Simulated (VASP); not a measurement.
A run of VASP 6.6.1 is set up as follows.

INCAR

```
SYSTEM = Sn15O16
PREC = Accurate
ENCUT = 520
EDIFF = 1E-7
ISMEAR = 0
SIGMA = 0.02
LREAL = Auto
LASPH = .True.
NELM = 150
ALGO = Normal
ISIF = 2
LWAVE = .False.
LCHARG = .False.
ISPIN = 2
MAGMOM = 0 0 0 0 0 0 0 0 0 0 0 0 0 0 0 0 0 0 0.5 0 0 0.5 0 0 0 0 0.5 0 0.5 0 0
LORBIT = 11
GGA = PE
NBANDS = 178
LUSENCCL = .False.
```

The input KPOINTS:

```
regular mesh
0
Gamma
  3 3 3
  0 0 0
```

Contents of POSCAR:

```
Sn15O16
1.0
   -7.7365256589      0.0000000000     -5.0662403107
    7.7365256589      0.0000000000     -5.0662403107
    0.0000000000     -7.7365256589      5.0662403107
Sn O
15 16
Direct
    0.5105323560      0.0105323560      0.7435366732
    0.5105323560      0.5169956827      0.2500000000
    0.0169956827      0.0105323560      0.2500000000
    0.2563458550      0.2563458550      0.7500000000
    0.7563458550      0.7563458550      0.7500000000
    0.7653858979      0.2653858979      0.2500000000
    0.0169956827      0.5169956827      0.7564633268
    0.7296960152      0.4861648236     -0.0064688084
    0.9861648236      0.7426336321      0.5064688084
    0.9861648236      0.2296960152     -0.0064688084
    0.4857422204      0.7415739656      0.0058317451
    0.7299104753      0.9857422204      0.4941682549
    0.2426336321      0.4861648236      0.5064688084
    0.2415739656      0.9857422204      0.0058317451
    0.4857422204      0.2299104753      0.4941682549
    0.7514333410      0.5033521913      0.2500000000
   -0.0095713554      0.7463899786      0.7491688404
    0.0033521913      0.2514333410      0.2500000000
    0.5269454266      0.7522824631      0.2500000000
    0.7472211383     -0.0087401958      0.7508311596
    0.2463899786      0.4904286446      0.7491688404
    0.2522824631      0.0269454266      0.2500000000
    0.4912598042      0.2472211383      0.7508311596
    0.7472211383      0.7463899786      0.5059613340
    0.9904286446      0.9912598042      0.9940386660
    0.0033521913      0.5033521913      0.5019188503
    0.5269454266      0.0269454266      0.5246629635
    0.7514333410      0.2514333410      0.9980811497
    0.2522824631      0.7522824631      0.9753370365
    0.2463899786      0.2472211383      0.5059613340
    0.4912598042      0.4904286446      0.9940386660
```

Potentials or basis: VASP PAW PBE potentials, release 64 (Sn_d, O).

Command:

```bash
$ cat potpaw_PBE.64/Sn_d/POTCAR potpaw_PBE.64/O/POTCAR > POTCAR
$ mpirun -np 1 vasp_std > vasp.out
```

**Question.** What does it give for the pressure?

**Answer.** -0.5 GPa.

**Question.** What does it give for the net moment?

**Answer.** 0.00 μB per cell.

**Question.** Predict the largest force.

**Answer.** 0.089 eV/Å.

Forces in eV/Å, atoms in the order of the input:
```
Sn   0.000 -0.024  0.085
Sn  -0.024  0.000  0.085
Sn   0.024  0.000  0.085
Sn   0.000  0.000  0.083
Sn   0.000  0.000  0.083
Sn   0.000  0.000  0.080
Sn   0.000  0.024  0.085
Sn  -0.002 -0.002 -0.072
Sn  -0.002  0.002 -0.072
Sn   0.002 -0.002 -0.072
Sn  -0.028  0.028 -0.073
Sn  -0.028 -0.028 -0.073
Sn   0.002  0.002 -0.072
Sn   0.028  0.028 -0.073
Sn   0.028 -0.028 -0.073
O    0.008  0.000 -0.006
O    0.002 -0.012 -0.006
O   -0.008  0.000 -0.006
O    0.006  0.000  0.015
O   -0.002  0.012 -0.006
O   -0.002 -0.012 -0.006
O   -0.006  0.000  0.015
O    0.002  0.012 -0.006
O    0.012 -0.002 -0.006
O   -0.012  0.002 -0.006
O    0.000 -0.008 -0.006
O    0.000  0.006  0.015
O    0.000  0.008 -0.006
O    0.000 -0.006  0.015
O   -0.012 -0.002 -0.006
O    0.012  0.002 -0.006
```

Caveat: the cell differs from its parent crystal (atoms taken out, then relaxed in part).

Run time: the PBE single point behind this (31 atoms in its input) took 6.5 min on one NVIDIA H100 GPU, with one MPI rank of AMD EPYC 7R13 (Zen 3). The host and GPU were shared, so the time is rough.
